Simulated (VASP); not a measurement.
Write the native input for VASP 6.6.1 that does the following.

```
Task                   : single point
Functional             : revPBE
Dispersion             : D3(BJ)
Potentials or basis    : VASP PAW PBE potentials, release 64 (C)
Cutoff                 : 600 eV
k mesh                 : 21 × 21 × 8
Occupations            : gaussian, width 0.15 eV
Spin                   : no spin polarisation
Dipole correction      : no
Further INCAR settings : ALGO = Normal; EDIFF = 1e-06; NBANDS = 16
```

The structure of C lies in POSCAR:

```
C
1.0
    2.4759358948      0.0000000000      0.0000000000
   -1.2379679474      2.1442233831      0.0000000000
    0.0000000000      0.0000000000      6.0185049732
C
4
Direct
    0.0000000000      0.0000000000      0.0025000000
    0.0000000000      0.0000000000      0.5025000000
    0.3333333333      0.6666666667      0.0025000000
    0.6666666667      0.3333333333      0.5025000000
```

These files were run (other wordings do the same):

INCAR

```
SYSTEM = C
PREC = Accurate
ENCUT = 600
EDIFF = 1E-6
ISMEAR = 0
SIGMA = 0.15
LREAL = .False.
LASPH = .True.
NELM = 120
ALGO = Normal
ISIF = 2
LWAVE = .False.
LCHARG = .False.
GGA = RE
IVDW = 12
NBANDS = 16
GGA_COMPAT = .False.
```

KPOINTS

```
regular mesh
0
Gamma
  21 21 8
  0 0 0
```

Potentials or basis: VASP PAW PBE potentials, release 64 (C).

Launch:

```console
$ cat potpaw_PBE.64/C/POTCAR > POTCAR
$ mpirun -np 1 vasp_std > vasp.out
```

It gave:

* Pressure: -0.7 GPa
* Band gap on the k mesh: zero (bands 8 and 9 overlap by 0.09 eV)
* Dispersion energy per atom: -0.358 eV

Caveat: the stress differs along the axes, from -3 to 4 GPa; the PAW data sets were made with another functional, which shifts forces and pressure a little.

Run time: 2.5 min on 1 thread of Oxide Virtual Turin-like Processor (shared host), peak memory 0.21 GiB.
